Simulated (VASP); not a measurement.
# Si (I4/mmm) in VASP: further runs, part 2 of 2

VASP 6.6.1. The steps go on from the part before.

## (3) Single point, PBEsol (21.74 Å³/atom)

File INCAR:

```
SYSTEM = Si
ALGO = Normal ; EDIFF = 1E-6
ENCUT = 520 ; GGA = PS
ISIF = 2 ; ISMEAR = 0
LASPH = .True. ; LCHARG = .False.
LREAL = .False. ; LWAVE = .False.
NBANDS = 16 ; NELM = 100
PREC = Accurate ; SIGMA = 0.03
```

File KPOINTS:

```
k-points
0
Gamma
  12 12 12
  0 0 0
```

File POSCAR:

```
Si
1.0
   -3.2194995248      3.2194995248      2.0975039404
    3.2194995248     -3.2194995248      2.0975039404
    3.2194995248      3.2194995248     -2.0975039404
Si
4
Direct
    0.1787304307      0.1787304307      0.3574608614
    0.8212695693      0.8212695693      0.6425391386
    0.1787304307      0.8212695693      0.0000000000
    0.8212695693      0.1787304307      0.0000000000
```

Potentials or basis: VASP PAW PBE potentials, release 64 (Si).

The run is started by

```sh
cat potpaw_PBE.64/Si/POTCAR > POTCAR
mpirun -np 1 vasp_std > vasp.out
```

OUTCAR:

```text
SYSTEM = Si
   EDIFF = 1E-6
   ENCUT = 520
   GGA = PS
   ISIF = 2
   ISMEAR = 0
   LASPH = .True.
   LREAL = .False.
   NELM = 100
   PREC = Accurate

 ion  position               nearest neighbor table
   1  0.179  0.179  0.357-   3 2.30   4 2.30   2 2.47   2 2.47
   2  0.821  0.821  0.643-   3 2.30   4 2.30   1 2.47   1 2.47
   3  0.179  0.821  0.000-   1 2.30   2 2.30   4 2.47   4 2.47
   4  0.821  0.179  0.000-   1 2.30   2 2.30   3 2.47   3 2.47

  LATTYP: Found a body centered tetragonal cell.
 ALAT       =     6.4389990496
 C/A-ratio  =     0.6515000000

  Lattice vectors:

 A1 = (  -3.2194995248,   3.2194995248,   2.0975039404)
 A2 = (   3.2194995248,  -3.2194995248,   2.0975039404)
 A3 = (   3.2194995248,   3.2194995248,  -2.0975039404)

Analysis of symmetry for initial positions (statically):
=====================================================================
 Subroutine PRICEL returns:
 Original cell was already a primitive cell.

 Routine SETGRP: Setting up the symmetry group for a
 body centered tetragonal supercell.

 Subroutine GETGRP returns: Found 16 space group operations
 (whereof 16 operations were pure point group operations)
 out of a pool of 16 trial point group operations.

The static configuration has the point symmetry D_4h.

Analysis of symmetry for dynamics (positions and initial velocities):
=====================================================================
 Subroutine PRICEL returns:
 Original cell was already a primitive cell.

 Routine SETGRP: Setting up the symmetry group for a
 body centered tetragonal supercell.

 Subroutine GETGRP returns: Found 16 space group operations
 (whereof 16 operations were pure point group operations)
 out of a pool of 16 trial point group operations.

[... 121 lines left out ...]
   IALGO  =     38    algorithm
   IMIX   =      4    mixing-type and parameters
     AMIX     =   0.40;   BMIX     =  1.00
     AMIX_MAG =   1.60;   BMIX_MAG =  1.00
  volume/ion in A,a.u.               =      21.74       146.72
  Fermi-wavevector in a.u.,A,eV,Ry     =   0.931111  1.759545 11.795822  0.866968
  Thomas-Fermi vector in A             =   2.057570
   LORBIT       =      0    0 simple, 1 ext, 2 COOP (PROOUT), +10 PAW based schemes
   GGA     = PS    functional components
   LHFCALC =     F    Hartree Fock is set to
   AEXX    =    0.0000 exact exchange contribution
   IVDW    =     0    specifies the selected vdW correction
   LEPSILON=     F    determine dielectric tensor
   LRPA    =     F    only Hartree local field effects (RPA)
 non-spin polarized calculation
 Gauss-broadening in eV      SIGMA  =   0.03
  energy-cutoff  :      520.00
  volume of cell :       86.96
 maximum number of plane-waves:      2366
 NGX is ok and might be reduce to    40

 number of electron      16.0000000 magnetization

 Free energy of the ion-electron system (eV)
  ---------------------------------------------------
  ext. energy  EPLUGINS =         0.00000000
  ---------------------------------------------------
  free energy    TOTEN  =       -22.11226402 eV

  energy without entropy =      -22.11195508  energy(sigma->0) =      -22.11210955

 E-fermi :   5.0221     XC(G=0):  -9.1682

 val. band max:        5.0177259946   @ k =  -0.4167   0.4167   0.2500
 cond. band min:       5.0255986987   @ k =  -0.4167   0.5000   0.3333
 fundamental gap:      0.0078727041
 Fermi energy:         5.0221023668

 k-point     1 :       0.0000    0.0000    0.0000
  band No.  band energies     occupation
      1      -6.8064      2.00000
      2      -1.6818      2.00000
      3      -0.3887      2.00000
      4      -0.3887      2.00000
      5       1.3558      2.00000
      6       3.3364      2.00000
[... 433 lines left out ...]
      3      -1.6671      2.00000
      4       0.3186      2.00000
      5       1.3638      2.00000
      6       2.5205      2.00000
[... 8 lines left out ...]
     15      11.0834      0.00000
     16      11.2847      0.00000

 [... further k-points ...]

------------------------ aborting loop because EDIFF is reached ----------------------------------------

  FORCE on cell =-STRESS in cart. coord.  units (eV):
  Direction    XX          YY          ZZ          XY          YZ          ZX
  --------------------------------------------------------------------------------------
  -------------------------------------------------------------------------------------
  Total        2.6808935      2.6808935     -7.3221191      0.0000000      0.0000000      0.0000000
  in kB       49.3913198     49.3913198   -134.8987304      0.0000000      0.0000000      0.0000000
  external PRESSURE =     -12.0386969 kB  Pullay stress =       0.0000000 kB

 VOLUME and BASIS-vectors are now :
 -----------------------------------------------------------------------------
  energy-cutoff  :      520.00
  volume of cell :       86.96
      direct lattice vectors                 reciprocal lattice vectors
    -3.219499525  3.219499525  2.097503940     0.000000000  0.155303641  0.238378575
     3.219499525 -3.219499525  2.097503940     0.155303641  0.000000000  0.238378575
     3.219499525  3.219499525 -2.097503940     0.155303641  0.155303641  0.000000000

 POSITION                                       TOTAL-FORCE (eV/Angst)
 -----------------------------------------------------------------------------------
      1.15085      1.15085      0.00000         0.971554      0.971554      0.000000
      2.06865      2.06865      2.09750        -0.971554     -0.971554     -0.000000
      2.06865     -2.06865      2.09750        -0.971554      0.971554      0.000000
     -2.06865      2.06865      2.09750         0.971554     -0.971554     -0.000000
 -----------------------------------------------------------------------------------
    total drift:                               -0.000000     -0.000000      0.000000

  FREE ENERGIE OF THE ION-ELECTRON SYSTEM (eV)
  ---------------------------------------------------
  free  energy   TOTEN  =       -22.1122640245 eV

  energy  without entropy=      -22.1119550833  energy(sigma->0) =      -22.11210955
```

stdout:

```text
POSCAR found type information on POSCAR Si
 POSCAR found :  1 types and       4 ions
 scaLAPACK will be used
 -----------------------------------------------------------------------------
|                                                                             |
|                                                                             |
|     You enforced a specific xc type in the INCAR file but a different       |
|     I HOPE YOU KNOW WHAT YOU ARE DOING!                                     |
|                                                                             |
 -----------------------------------------------------------------------------

 LDA part: xc-table for (Slater+PW92), standard interpolation
 POSCAR, INCAR and KPOINTS ok, starting setup
 FFT: planning ... GRIDC
 FFT: planning ... GRID_SOFT
 FFT: planning ... GRID
 WAVECAR not read
 entering main loop
```

It took 5.5 min on 1 thread of Intel Xeon 8259CL, shared host; peak memory 0.34 GiB.

Results:

| Item | Value |
| --- | --- |
| Free energy | -22.1123 eV |
| Pressure | -1.2 GPa |
| Largest force | 1.374 eV/Å |
| Band gap on the k mesh | zero (bands 8 and 9 overlap by 0.34 eV) |

Forces on the atoms (eV/Å):
```
Si   0.972  0.972  0.000
Si  -0.972 -0.972  0.000
Si  -0.972  0.972  0.000
Si   0.972 -0.972  0.000
```

Levels at points of the mesh, in eV from the Fermi level:
```
           k point  band 5  band 6  band 7  band 8  band 9  band 10  band 11  band 12
(0.00, 0.00, 0.00)   -3.67   -1.69   -1.69   -0.72    0.65     1.21     1.21     3.00
(0.50, 0.00, 0.00)   -4.09   -3.30   -2.31   -0.80    1.14     3.00     3.35     3.70
(0.50, 0.50, 0.00)   -2.47   -2.42   -1.90   -1.12    0.81     1.31     2.14     4.11
(0.50, 0.50, 0.50)   -3.50   -0.62   -0.08    0.28    0.28     2.37     4.04     4.04
```

Caveat: the stress differs along the axes, from -13 to 5 GPa; semilocal functionals underestimate gaps, and a narrow one can read as zero; the PAW data sets were made with another functional, which shifts forces and pressure a little.

The gap in the log of VASP goes by the Fermi energy; the results here count the filled bands.